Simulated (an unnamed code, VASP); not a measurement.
## Ti: VASP beside the unnamed code

File POSCAR:

```
Ti
1.0
    3.0439070745      0.0000000000      0.0000000000
   -1.5219535372      2.6361008533      0.0000000000
    0.0000000000      0.0000000000      9.7317855448
Ti
4
Direct
    0.0000000000      0.0000000000      0.0000000000
    1.0000000000      0.0000000000      0.5000000000
    0.3333333333      0.6666666667      0.2500000000
    0.6666666667      0.3333333333      0.7500000000
```

File INCAR.step1:

```
ALGO = Normal ; EDIFF = 1E-4
ENCUT = 520 ; GGA = PE
ISMEAR = -1 ; LASPH = T
LCHARG = F ; LREAL = F
LWAVE = T ; NBANDS = 32
NELM = 60 ; PREC = Accurate
SIGMA = 0.1
```

Contents of INCAR.step2:

```
ALGO = Normal ; EDIFF = 1E-6
ENCUT = 520 ; ISIF = 2
ISMEAR = -1 ; ISTART = 1
LASPH = T ; LCHARG = F
LMIXTAU = T ; LREAL = F
LWAVE = F ; METAGGA = R2SCAN
NBANDS = 32 ; NELM = 60
PREC = Accurate ; SIGMA = 0.1
```

Contents of KPOINTS:

```
k-points
0
Gamma
  14 14 4
```

Input for the unnamed code:

```yaml
crystal:
  lattice:
    - [3.0439070745, 0.0, 0.0]
    - [-1.5219535372, 2.6361008533, 0.0]
    - [0.0, 0.0, 9.7317855448]
  atoms:
    - { symbol: Ti, position: [0.0, 0.0, 0.0] }
    - { symbol: Ti, position: [1.0, 0.0, 0.5] }
    - { symbol: Ti, position: [0.3333333333, 0.6666666667, 0.25] }
    - { symbol: Ti, position: [0.6666666667, 0.3333333333, 0.75] }
hamiltonian:
  xc: r2scan
  pseudopotentials:
    kind: paw
    paw:
      Ti: "pseudopotentials/Ti.paw"
basis:
  ecutwfc: 500
  fft_grid_basis: typed
kpoints:
  mp_grid: { grid: [14, 14, 4], shift: [0, 0, 0] }
magnetization:
  spin_polarized: false
scf:
  occupations: { method: fermi_dirac, width: 0.1 }
  lower_state_search: "off"
output:
  stress: true
```

Alike in both runs: task single point; functional r2SCAN; k mesh 14 × 14 × 4; occupations fermi-dirac, width 0.1 eV; no spin polarisation.

|  | VASP | unnamed code |
| --- | --- | --- |
| version | VASP 6.6.1 | unnamed code |
| potentials or method | VASP PAW PBE potentials, release 64 (Ti_sv) | plane waves (500 eV) with PAW, scalar-relativistic |
| plane-wave cutoff (eV) | 520 | 500 |
| valence electrons in the cell | 48 | 48 |

|  | VASP | unnamed code | unnamed code less VASP |
| --- | --- | --- | --- |
| pressure (GPa) | -10.4 | -10.7 | -0.29 |
| traceless stress, the component that is largest in VASP (GPa) | 0.29 | 0.27 | -0.013 |

VASP's potentials were made for PBE, not for r2SCAN. With one functional, cell and mesh, what is left measures potentials, basis and numerics.

Cost of the runs:

|  | VASP | unnamed code |
| --- | --- | --- |
| wall time | not given | 30 s |
| run on | 1 core | 1 thread |
| processor | Intel Xeon 8259CL | Intel Xeon Platinum 8259CL (Skylake/Cascade Lake) |
| launch command | `mpirun -np 1 vasp_std > vasp.out` | `dft run input.yaml --threads 1 --pin off --max-ram 3584MiB --backend cpu --events-out ev --progress --plain --runs-dir out` |

Each run was timed once on a host shared with other jobs, which can slow it. A run may also have computed things that aren't shown. The unnamed code was a development build.
